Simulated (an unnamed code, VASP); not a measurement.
## Two plane-wave programs on In3Ga2B3N8

```
B N Ga In
1.0
    -4.17965    4.92525   -0.26533
    -3.84770    0.06661    4.64353
     0.00338    4.66330    4.71352
B N Ga In
3 8 2 3
Direct
  0.02419 0.01711 0.06116
  0.90520 0.01847 0.50620
  0.43653 0.55280 0.50050
  0.91572 0.88774 0.35895
  0.45343 0.83174 0.33494
  0.96690 0.28293 0.38710
  0.78720 0.85780 0.79698
  0.38359 0.41064 0.40891
  0.26408 0.88942 0.93611
  0.90863 0.27955 0.90996
  0.41921 0.42239 0.78384
  0.48456 0.02885 0.97865
  0.02280 0.45938 0.52183
  0.02621 0.53619 0.98580
  0.54589 0.51684 0.99362
  0.48183 0.99480 0.51959
```

Alike in both runs: functional PBE; k mesh 3 × 3 × 3; occupations gaussian, width 0.1 eV; no spin polarisation.

The unnamed code relaxed the structure, and its values are those at the end. VASP's run is a single point on that final structure, the one shown.

```csv
,VASP,unnamed code
version,VASP 6.6.1,unnamed code
potentials or method,"VASP PAW PBE potentials, release 64 (B, N, Ga_d, In_d)","scalar-relativistic, plane waves, PAW"
plane-wave cutoff (eV),520,420
valence electrons in the cell,114,114
```

|  | VASP | unnamed code | unnamed code less VASP |
| --- | --- | --- | --- |
| gap on the k mesh at the Fermi level (eV) | 1.22 | 1.22 | +0.003 |
| least direct gap on the mesh (eV) | 1.32 | 1.32 | +0.002 |
| pressure (GPa) | 0.1 | 0.0 | -0.13 |
| rms of the force components (eV/Å) | 0.011 | 0.008 | -0.0039 |

With one functional, cell and mesh, what is left measures potentials, basis and numerics.

The k mesh is coarse, so the values compare programs but aren't converged.

Cost of the runs:

|  | unnamed code | VASP |
| --- | --- | --- |
| wall time | 143 s | not given |
| run on | 4 threads | 1 core |
| processor | Intel Xeon at 2.7 GHz | AMD EPYC 9R45 (Zen 5) |
| launch command | `dft run input.yaml --threads 4 --pin off --max-ram 9216MiB --backend cpu --events-out ev --progress --plain --runs-dir out` | `mpirun -np 1 vasp_std > vasp.out` |

Each time is that of a single run on a shared host, so it is rough. The unnamed code's time covers its whole relaxation, of 22 steps. The unnamed code was a development build. These times show the scale of the cost.
